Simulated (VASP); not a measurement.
# Sn (I4_1/amd) in VASP: a series of runs

Sn is run at these levels: r2SCAN; tasks: single point.

All numbers are computed with VASP 6.6.1; they aren't measurements. Logs are shortened: lines on timing, memory, paths and dates and some standing lists are left out, and cuts for length are marked.

**1. The cell of the first run**

Symmetry: I4_1/amd, No. 141, tetragonal system. Conventional cell: a = 4.590 Å, b = 4.590 Å, c = 7.010 Å, α = 90.00°, β = 90.00°, γ = 90.00°. Sn (site symmetry -4m2) has 4 Sn at 2.89 Å within 3.8 Å.

**2. Single point, r2SCAN (strain +0.000 along x and y, +0.080 along z)**

File POSCAR:

```
Sn
1.0
    0.0000000000      3.2456000000      3.5052480000
    3.2456000000      0.0000000000      3.5052480000
    3.2456000000      3.2456000000      0.0000000000
Sn
2
Direct
    0.5000000000      0.5000000000      0.5000000000
    0.7500000000      0.7500000000      0.7500000000
```

File INCAR.step1:

```
SYSTEM = Sn
PREC = Accurate ; ENCUT = 550
ISMEAR = 0 ; SIGMA = 0.15
LREAL = .False. ; LASPH = .True.
NELM = 120 ; NBANDS = 21
GGA = PE ; ALGO = Normal
EDIFF = 1E-5 ; LWAVE = .True.
LCHARG = .False. ; GGA_COMPAT = .False.
```

File INCAR.step2:

```
SYSTEM = Sn
PREC = Accurate ; ENCUT = 550
EDIFF = 1E-6 ; ISMEAR = 0
SIGMA = 0.15 ; LREAL = .False.
LASPH = .True. ; NELM = 120
ALGO = Normal ; ISIF = 2
LWAVE = .False. ; LCHARG = .False.
METAGGA = R2SCAN ; LMIXTAU = .True.
NBANDS = 21 ; ISTART = 1
GGA_COMPAT = .False.
```

File KPOINTS:

```
Automatic mesh
0
Gamma
  12 12 12
  0 0 0
```

Potentials or basis: VASP PAW PBE potentials, release 64 (Sn_d).

Command:

```console
cat potpaw_PBE.64/Sn_d/POTCAR > POTCAR
cp INCAR.step1 INCAR
mpirun -np 1 vasp_std > vasp.out
cp INCAR.step2 INCAR
mpirun -np 1 vasp_std > vasp.out
```

OUTCAR:

```text
SYSTEM = Sn
   PREC = Accurate
   ENCUT = 550
   EDIFF = 1E-6
   ISMEAR = 0
   LREAL = .False.
   LASPH = .True.
   NELM = 120
   ISIF = 2
   METAGGA = R2SCAN
   ISTART = 1

 ion  position               nearest neighbor table
   1  0.500  0.500  0.500-   2 2.89   2 2.89   2 2.89   2 2.89
   2  0.750  0.750  0.750-   1 2.89   1 2.89   1 2.89   1 2.89

  LATTYP: Found a body centered tetragonal cell.
 ALAT       =     4.5899715380
 C/A-ratio  =     1.5273506474

  Lattice vectors:

 A1 = (  -3.2456000000,   0.0000000000,   3.5052480000)
 A2 = (   3.2456000000,   0.0000000000,   3.5052480000)
 A3 = (   0.0000000000,   3.2456000000,  -3.5052480000)

Analysis of symmetry for initial positions (statically):
=====================================================================
 Subroutine PRICEL returns:
 Original cell was already a primitive cell.

 Routine SETGRP: Setting up the symmetry group for a
 body centered tetragonal supercell.

 Subroutine GETGRP returns: Found 16 space group operations
 (whereof  8 operations were pure point group operations)
 out of a pool of 16 trial point group operations.

The static configuration has the point symmetry D_2d.
 The point group associated with its full space group is D_4h.

Analysis of symmetry for dynamics (positions and initial velocities):
=====================================================================
 Subroutine PRICEL returns:
 Original cell was already a primitive cell.

 Routine SETGRP: Setting up the symmetry group for a
 body centered tetragonal supercell.

 Subroutine GETGRP returns: Found 16 space group operations
 (whereof  8 operations were pure point group operations)
 out of a pool of 16 trial point group operations.

The dynamic configuration has the point symmetry D_2d.
 The point group associated with its full space group is D_4h.

 Subroutine INISYM returns: Found 16 space group operations
 (whereof  8 operations are pure point group operations),
 and found     1 'primitive' translations

----------------------------------------------------------------------------------------

                                     Primitive cell

  volume of cell :      73.8480

  direct lattice vectors                    reciprocal lattice vectors
     0.000000000  3.245600000  3.505248000    -0.154054720  0.154054720  0.142643259
     3.245600000  0.000000000  3.505248000     0.154054720 -0.154054720  0.142643259
     3.245600000  3.245600000  0.000000000     0.154054720  0.154054720 -0.142643259

  length of vectors
     4.777099842  4.777099842  4.589971538     0.260408934  0.260408934  0.260408934

  position of ions in fractional coordinates (direct lattice)
     0.500000000  0.500000000  0.500000000
     0.750000000  0.750000000  0.750000000

  ion indices of the primitive-cell ions
   primitive index   ion index
                 1           1
                 2           2

----------------------------------------------------------------------------------------

 KPOINTS: Automatic mesh

Automatic generation of k-mesh.
 Grid dimensions read from file:
 generate k-points for:   12   12   12

 Generating k-lattice:

  Cartesian coordinates                     Fractional coordinates (reciprocal lattice)
    -0.012837893  0.012837893  0.011886938     0.083333333  0.000000000  0.000000000
     0.012837893 -0.012837893  0.011886938     0.000000000  0.083333333  0.000000000
     0.012837893  0.012837893 -0.011886938    -0.000000000 -0.000000000  0.083333333

  Length of vectors
     0.021700745  0.021700745  0.021700745

  Shift w.r.t. Gamma in fractional coordinates (k-lattice)
     0.000000000  0.000000000  0.000000000

 Subroutine IBZKPT returns following result:
 ===========================================

 Found    163 irreducible k-points:

 Following reciprocal coordinates:
            Coordinates               Weight
  0.000000  0.000000  0.000000      1.000000
  0.083333  0.000000  0.000000      8.000000
  0.166667  0.000000  0.000000      8.000000
  0.250000  0.000000  0.000000      8.000000
  0.333333  0.000000  0.000000      8.000000
  0.416667  0.000000  0.000000      8.000000
[... 16 lines left out ...]
  0.500000  0.166667  0.000000      8.000000
 -0.416667  0.166667  0.000000      8.000000
 [... further k-points ...]
   k-points           NKPTS =    163   k-points in BZ     NKDIM =    163   number of bands    NBANDS=     21
   number of dos      NEDOS =    301   number of ions     NIONS =      2
   total plane-waves  NPLWV =  57600
   dimension x,y,z NGX =    40 NGY =   40 NGZ =   36
   dimension x,y,z NGXF=    80 NGYF=   80 NGZF=   72
   ions per type =               2
   NGX,Y,Z   is equivalent  to a cutoff of  13.92, 13.92, 13.04 a.u.
   NGXF,Y,Z  is equivalent  to a cutoff of  27.84, 27.84, 26.08 a.u.
 SYSTEM =  Sn
   PREC   = accura    normal or accurate (medium, high low for compatibility)
   ISTART =      1    job   : 0-new  1-cont  2-samecut
   ICHARG =      0    charge: 1-file 2-atom 10-const
   ISPIN  =      1    spin polarized calculation?
   LNONCOLLINEAR =      F non collinear calculations
   LSORBIT =      F    spin-orbit coupling
   LASPH  =      T    aspherical Exc in radial PAW
   ENCUT  =  550.0 eV  40.42 Ry    6.36 a.u.   9.13  9.13  8.78*2*pi/ulx,y,z
   NELM   =    120;   NELMIN=  2; NELMDL=  0     # of ELM steps
   EDIFF  = 0.1E-05   stopping-criterion for ELM
   LREAL  =      F    real-space projection
   EDIFFG = 0.1E-04   stopping-criterion for IOM
   NSW    =      0    number of steps for IOM
   IBRION =     -1    ionic relax: 0-MD 1-quasi-New 2-CG
   NFREE  =      0    steps in history (QN), initial steepest desc. (CG)
   ISIF   =      2    stress and relaxation
   ISYM   =      2    0-nonsym 1-usesym 2-fastsym
   POTIM  = 0.5000    time-step for ionic-motion
   TEBEG  =    0.0;   TEEND  =   0.0 temperature during run
   PSTRESS=    0.0 pullay stress
   NELECT =      28.0000    total number of electrons
   NUPDOWN=      -1.0000    fix difference up-down
   EMIN   =  10.00;   EMAX   =-10.00  energy-range for DOS
   EFERMI =   0.00;   METHOD = LEGACY
   ISMEAR =     0;   SIGMA  =   0.15  broadening in eV -4-tet -1-fermi 0-gaus
   EFERMI_NEDOS =   21; number of points for ismear=-14 and -15
   IALGO  =     38    algorithm
   IMIX   =      4    mixing-type and parameters
     AMIX     =   0.40;   BMIX     =  1.00
     AMIX_MAG =   1.60;   BMIX_MAG =  1.00
  volume/ion in A,a.u.               =      36.92       249.18
  Fermi-wavevector in a.u.,A,eV,Ry     =   1.184899  2.239134 19.102378  1.403985
  Thomas-Fermi vector in A             =   2.321104
   LORBIT       =      0    0 simple, 1 ext, 2 COOP (PROOUT), +10 PAW based schemes
   METAGGA = R2SCAN    functional components
   LHFCALC =     F    Hartree Fock is set to
   AEXX    =    0.0000 exact exchange contribution
   IVDW    =     0    specifies the selected vdW correction
   LEPSILON=     F    determine dielectric tensor
   LRPA    =     F    only Hartree local field effects (RPA)
 non-spin polarized calculation
 Gauss-broadening in eV      SIGMA  =   0.15
  energy-cutoff  :      550.00
  volume of cell :       73.85
 maximum number of plane-waves:      2192
 NGX is ok and might be reduce to    40

 number of electron      27.9999994 magnetization

 Free energy of the ion-electron system (eV)
  ---------------------------------------------------
  ext. energy  EPLUGINS =         0.00000000
  ---------------------------------------------------
  free energy    TOTEN  =       -49.44769726 eV

  energy without entropy =      -49.44608175  energy(sigma->0) =      -49.44688950

 E-fermi :   4.7908     XC(G=0):  -9.2343

 val. band max:        4.7368470583   @ k =   0.4167   0.0000   0.0000
 cond. band min:       4.8463838649   @ k =   0.0833   0.0000   0.0000
 fundamental gap:      0.1095368066
 Fermi energy:         4.7908425132

 k-point     1 :       0.0000    0.0000    0.0000
  band No.  band energies     occupation
      1     -17.4867      2.00000
      2     -17.4867      2.00000
      3     -17.4637      2.00000
      4     -17.4254      2.00000
      5     -17.4206      2.00000
      6     -17.1903      2.00000
[... 13 lines left out ...]
     20      12.1705      0.00000
     21      12.7410      0.00000

 k-point     2 :       0.0833    0.0000    0.0000
  band No.  band energies     occupation
      1     -17.4913      2.00000
      2     -17.4861      2.00000
      3     -17.4681      2.00000
      4     -17.4177      2.00000
      5     -17.4149      2.00000
      6     -17.1935      2.00000
[... 13 lines left out ...]
     20      11.7956      0.00000
     21      12.8399      0.00000

 k-point     3 :       0.1667    0.0000    0.0000
  band No.  band energies     occupation
      1     -17.5009      2.00000
      2     -17.4868      2.00000
      3     -17.4725      2.00000
      4     -17.4024      2.00000
      5     -17.4022      2.00000
      6     -17.2009      2.00000
[... 13 lines left out ...]
     20      11.6265      0.00000
     21      12.2765      0.00000

 k-point     4 :       0.2500    0.0000    0.0000
  band No.  band energies     occupation
      1     -17.5104      2.00000
      2     -17.4909      2.00000
      3     -17.4703      2.00000
      4     -17.3896      2.00000
      5     -17.3866      2.00000
      6     -17.2090      2.00000
[... 13 lines left out ...]
     20      11.9397      0.00000
     21      12.0768      0.00000

 k-point     5 :       0.3333    0.0000    0.0000
  band No.  band energies     occupation
      1     -17.5175      2.00000
      2     -17.4944      2.00000
      3     -17.4655      2.00000
      4     -17.3801      2.00000
      5     -17.3746      2.00000
      6     -17.2152      2.00000
[... 13 lines left out ...]
     20      12.3312      0.00000
     21      12.5047      0.00000

 k-point     6 :       0.4167    0.0000    0.0000
  band No.  band energies     occupation
      1     -17.5217      2.00000
      2     -17.4962      2.00000
      3     -17.4617      2.00000
      4     -17.3748      2.00000
      5     -17.3675      2.00000
      6     -17.2198      2.00000
[... 13 lines left out ...]
     20      12.9853      0.00000
     21      13.4710      0.00000

 k-point     7 :       0.5000    0.0000    0.0000
  band No.  band energies     occupation
      1     -17.5231      2.00000
      2     -17.4967      2.00000
      3     -17.4602      2.00000
      4     -17.3732      2.00000
      5     -17.3652      2.00000
      6     -17.2213      2.00000
[... 13 lines left out ...]
     20      13.3705      0.00000
     21      13.5682      0.00000
[... 291 lines left out ...]
      1     -17.5099      2.00000
      2     -17.5097      2.00000
      3     -17.4829      2.00000
      4     -17.3928      2.00000
      5     -17.3493      2.00000
      6     -17.2682      2.00000
[... 13 lines left out ...]
     20      12.1125      0.00000
     21      13.5031      0.00000

 k-point    21 :       0.3333    0.1667    0.0000
  band No.  band energies     occupation
      1     -17.5183      2.00000
      2     -17.5177      2.00000
      3     -17.4727      2.00000
      4     -17.3805      2.00000
      5     -17.3336      2.00000
      6     -17.2810      2.00000
[... 13 lines left out ...]
     20      12.6524      0.00000
     21      13.4199      0.00000

 k-point    22 :       0.4167    0.1667    0.0000
  band No.  band energies     occupation
      1     -17.5242      2.00000
      2     -17.5238      2.00000
      3     -17.4589      2.00000
      4     -17.3688      2.00000
      5     -17.3267      2.00000
      6     -17.2836      2.00000
[... 13 lines left out ...]
     20      12.8775      0.00000
     21      13.7562      0.00000

 k-point    23 :       0.5000    0.1667    0.0000
  band No.  band energies     occupation
      1     -17.5285      2.00000
      2     -17.5253      2.00000
      3     -17.4457      2.00000
      4     -17.3587      2.00000
      5     -17.3298      2.00000
      6     -17.2759      2.00000
[... 13 lines left out ...]
     20      13.4006      0.00000
     21      13.7737      0.00000

 k-point    24 :      -0.4167    0.1667    0.0000
  band No.  band energies     occupation
      1     -17.5303      2.00000
      2     -17.5223      2.00000
      3     -17.4372      2.00000
      4     -17.3516      2.00000
      5     -17.3408      2.00000
      6     -17.2604      2.00000
[... 13 lines left out ...]
     20      12.8024      0.00000
     21      13.0074      0.00000

 [... further k-points ...]

------------------------ aborting loop because EDIFF is reached ----------------------------------------

  FORCE on cell =-STRESS in cart. coord.  units (eV):
  Direction    XX          YY          ZZ          XY          YZ          ZX
  --------------------------------------------------------------------------------------
  -------------------------------------------------------------------------------------
  Total       -0.3257011     -0.3257011     -1.6608203      0.0000000      0.0000000      0.0000000
  in kB       -7.0662843     -7.0662843    -36.0325078      0.0000000      0.0000000      0.0000000
  external PRESSURE =     -16.7216921 kB  Pullay stress =       0.0000000 kB

 VOLUME and BASIS-vectors are now :
 -----------------------------------------------------------------------------
  energy-cutoff  :      550.00
  volume of cell :       73.85
      direct lattice vectors                 reciprocal lattice vectors
     0.000000000  3.245600000  3.505248000    -0.154054720  0.154054720  0.142643259
     3.245600000  0.000000000  3.505248000     0.154054720 -0.154054720  0.142643259
     3.245600000  3.245600000  0.000000000     0.154054720  0.154054720 -0.142643259

 POSITION                                       TOTAL-FORCE (eV/Angst)
 -----------------------------------------------------------------------------------
      3.24560      3.24560      3.50525        -0.000000     -0.000000     -0.000000
      4.86840      4.86840      5.25787         0.000000      0.000000      0.000000
 -----------------------------------------------------------------------------------
    total drift:                               -0.000000     -0.000000      0.000000

  FREE ENERGIE OF THE ION-ELECTRON SYSTEM (eV)
  ---------------------------------------------------
  free  energy   TOTEN  =       -49.4476972587 eV

  energy  without entropy=      -49.4460817467  energy(sigma->0) =      -49.44688950
```

Run time: 17 min. Hardware: 1 thread of Oxide Virtual Turin-like, shared host; peak memory 0.35 GiB.

Results:

```yaml
Free_energy: -49.4477 eV
Pressure: -1.7 GPa
Band_gap_on_the_k_mesh: zero (bands 14 and 15 overlap by 0.28 eV)
```

Stress tensor (GPa, compression positive):
```
-0.71  0.00  0.00
 0.00 -0.71  0.00
 0.00  0.00 -3.60
```

Caveat: the cell differs from its parent crystal (strain +0.000 along x and y, +0.080 along z); the PAW data sets were made with another functional, which shifts forces and pressure a little; spin-orbit coupling is left out, which moves the levels of the heavy elements.

**3. Single point, r2SCAN (strain +0.040 along x and y, +0.000 along z)**

File POSCAR:

```
Sn
1.0
    0.0000000000      3.3754240000      3.2456000000
    3.3754240000      0.0000000000      3.2456000000
    3.3754240000      3.3754240000      0.0000000000
Sn
2
Direct
    0.5000000000      0.5000000000      0.5000000000
    0.7500000000      0.7500000000      0.7500000000
```

File INCAR.step1:

```
SYSTEM = Sn
PREC = Accurate
ENCUT = 550
ISMEAR = 0
SIGMA = 0.15
LREAL = .False.
LASPH = .True.
NELM = 120
NBANDS = 21
GGA = PE
ALGO = Normal
EDIFF = 1E-5
LWAVE = .True.
LCHARG = .False.
GGA_COMPAT = .False.
```

File INCAR.step2:

```
SYSTEM = Sn
PREC = Accurate
ENCUT = 550
EDIFF = 1E-6
ISMEAR = 0
SIGMA = 0.15
LREAL = .False.
LASPH = .True.
NELM = 120
ALGO = Normal
ISIF = 2
LWAVE = .False.
LCHARG = .False.
METAGGA = R2SCAN
LMIXTAU = .True.
NBANDS = 21
ISTART = 1
GGA_COMPAT = .False.
```

KPOINTS is that of step 2.

Potentials or basis: VASP PAW PBE potentials, release 64 (Sn_d).

Command:

```console
cat potpaw_PBE.64/Sn_d/POTCAR > POTCAR
cp INCAR.step1 INCAR
mpirun -np 1 vasp_std > vasp.out
cp INCAR.step2 INCAR
mpirun -np 1 vasp_std > vasp.out
```

It took 23 min on 1 thread of Oxide Virtual Turin-like, shared host; peak memory 0.34 GiB.

Results (log left out):

| Property | Result |
| --- | --- |
| Free energy | -49.4721 eV |
| Pressure | -1.7 GPa |

Stress tensor (GPa, compression positive):
```
-2.15  0.00  0.00
 0.00 -2.15  0.00
 0.00  0.00 -0.89
```

Levels at points of the mesh, in eV from the Fermi level:
```tsv
k point	band 12	band 13	band 14	band 15	band 16	band 17
(0.00, 0.00, 0.00)	-0.92	-0.06	-0.06	0.19	2.12	2.30
(0.50, 0.00, 0.00)	-6.28	-1.25	-0.99	-0.02	3.28	3.44
(0.50, 0.50, 0.00)	-7.48	-2.53	-2.53	0.86	0.86	7.69
(0.50, 0.00, 0.50)	-7.61	-2.32	-2.32	1.10	1.10	7.58
```

Caveat: the cell differs from its parent crystal (strain +0.040 along x and y, +0.000 along z); the PAW data sets were made with another functional, which shifts forces and pressure a little; spin-orbit coupling is left out, which moves the levels of the heavy elements.

The gap in the log of VASP goes by the Fermi energy; the results here count the filled bands.